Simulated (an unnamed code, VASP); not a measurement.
TiN in VASP and in the unnamed code

```
Ti N
1.0
     0.00000    4.24659    4.24659
     4.24659    0.00000    4.24659
     4.24659    4.24659    0.00000
Ti N
8 8
Direct
  0.00000 0.00000 0.00000
  0.00000 0.00000 0.50000
  0.00000 0.50000 0.00000
  0.00000 0.50000 0.50000
  0.50000 0.00000 0.00000
  0.50000 0.00000 0.50000
  0.50000 0.50000 0.00000
  0.50000 0.50000 0.50000
  0.25000 0.25000 0.25000
  0.25000 0.25000 0.75000
  0.25000 0.75000 0.25000
  0.25000 0.75000 0.75000
  0.75000 0.25000 0.25000
  0.75000 0.25000 0.75000
  0.75000 0.75000 0.25000
  0.75000 0.75000 0.75000
```

Alike in both runs: task single point; functional LDA; k mesh 4 × 4 × 4; occupations methfessel-paxton of order 1, width 0.1 eV; no spin polarisation.

|  | VASP | unnamed code |
| --- | --- | --- |
| version | VASP 6.6.1 | unnamed code |
| potentials or method | VASP PAW LDA potentials, release 64 (Ti_sv, N), cutoff 600 eV | plane-wave PAW DFT |
| valence electrons in the cell | 136 | 136 |

```csv
,VASP,unnamed code,unnamed code less VASP
pressure (GPa),-14.2,-15.0,-0.85
```

LDA's correlation is that of Perdew and Zunger in VASP and of Perdew and Wang (1992) in the unnamed code.

Cost of the runs:

- unnamed code: 2.7 s of wall time on 8 threads of an Intel Xeon at 2.5 GHz (Skylake/Cascade Lake), started by `dft run input.yaml --threads 8 --pin off --max-ram 19783MiB --backend cpu --events-out ev --progress --plain --runs-dir out`.

Each run was timed once on a host shared with other jobs, which can slow it. A time includes anything else that the run computed. The unnamed code was a development build. These times show the scale of the cost.
